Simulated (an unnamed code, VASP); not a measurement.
**One calculation of K, two programs**

Contents of POSCAR:

```
K
1.0
    7.9499407458      0.0000000000      0.0000000000
   -3.9749703729      6.8848506444      0.0000000000
    0.0000000000      0.0000000000      4.8736593267
K
3
Direct
    0.0000000000      0.0000000000      0.0000000000
    0.3333333333      0.6666666667      0.5000000000
    0.6666666667      0.3333333333      0.5000000000
```

The input INCAR.step1:

```
SYSTEM = K
ALGO = Normal ; EDIFF = 1E-4
ENCUT = 520 ; GGA = PE
ISMEAR = 0 ; LASPH = .True.
LCHARG = .False. ; LREAL = .False.
LWAVE = .True. ; NBANDS = 20
NELM = 60 ; PREC = Accurate
SIGMA = 0.1
```

INCAR.step2

```
SYSTEM = K
ALGO = Normal ; EDIFF = 1E-6
ENCUT = 520 ; ISIF = 2
ISMEAR = 0 ; ISTART = 1
LASPH = .True. ; LCHARG = .False.
LMIXTAU = .True. ; LREAL = .False.
LWAVE = .False. ; METAGGA = R2SCAN
NBANDS = 20 ; NELM = 60
PREC = Accurate ; SIGMA = 0.1
```

KPOINTS

```
k-points
0
Gamma
  3 3 4
  0 0 0
```

Input for the unnamed code:

```yaml
crystal:
  lattice:
    - [7.9499407458, 0.0, 0.0]
    - [-3.9749703729, 6.8848506444, 0.0]
    - [0.0, 0.0, 4.8736593267]
  atoms:
    - { symbol: K, position: [0.0, 0.0, 0.0] }
    - { symbol: K, position: [0.3333333333, 0.6666666667, 0.5] }
    - { symbol: K, position: [0.6666666667, 0.3333333333, 0.5] }
basis:
  ecutwfc: 500
kpoints:
  mp_grid: { grid: [3, 3, 4] }
hamiltonian:
  xc: r2scan
scf:
  occupations: { method: gaussian, width: 0.1 }
  lower_state_search: "off"
output:
  forces: true
  stress: true
  eigenvalues: true
```

Alike in both runs: task single point; functional r2SCAN; k mesh 3 × 3 × 4; occupations gaussian, width 0.1 eV; no spin polarisation.

```csv
,VASP,unnamed code
version,VASP 6.6.1,unnamed code
potentials or method,"VASP PAW PBE potentials, release 64 (K_sv)","scalar-relativistic, plane waves, PAW"
plane-wave cutoff (eV),520,500
valence electrons in the cell,27,27
```

|  | VASP | unnamed code | unnamed code less VASP |
| --- | --- | --- | --- |
| gap on the k mesh at the Fermi level (eV) | none | none | - |
| pressure (GPa) | -0.4 | -0.4 | +0.02 |
| traceless stress, the component that is largest in VASP (GPa) | -0.31 | -0.31 | 0.000 |

VASP's potentials were made for PBE, not for r2SCAN. A gap of «none» marks a metal or a gap that the smearing closes.
